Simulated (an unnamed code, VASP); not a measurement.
**Two plane-wave programs on Ca**

```
CELL_PARAMETERS angstrom
0.00000 2.80050 2.80050
2.80050 0.00000 2.80050
2.80050 2.80050 0.00000
ATOMIC_POSITIONS crystal
Ca 0.00000 0.00000 0.00000
```

Alike in both runs: task single point; functional PBEsol; k mesh 6 × 6 × 6; occupations gaussian, width 0.1 eV; no spin polarisation.

```csv
,VASP,unnamed code
version,VASP 6.6.1,unnamed code
potentials or method,"VASP PAW PBE potentials, release 64 (Ca_sv)","scalar-relativistic, plane waves, PAW"
plane-wave cutoff (eV),500,420
valence electrons in the cell,10,10
```

|  | VASP | unnamed code | unnamed code less VASP |
| --- | --- | --- | --- |
| gap on the k mesh at the Fermi level (eV) | none | none | - |
| pressure (GPa) | -1.3 | -1.3 | +0.01 |

VASP's potentials were made for PBE, not for PBEsol, and the unnamed code warns of the same on its side. A gap of «none» marks a metal or a gap that the smearing closes.

How long it took:

|  | VASP | unnamed code |
| --- | --- | --- |
| wall time | not given | 0.66 s |
| run on | 1 core | 4 threads |
| processor | Intel Xeon Platinum 8259CL (Skylake/Cascade Lake) | AMD EPYC 7R13 (Zen 3) |
| launch command | `mpirun -np 1 vasp_std > vasp.out` | `dft run input.yaml --threads 4 --pin off --max-ram 10240MiB --backend cpu --events-out ev --progress --plain --runs-dir out` |

Each time is that of a single run on a host shared with other jobs, which can slow it. A time includes anything else that the run computed. The unnamed code was a development build.
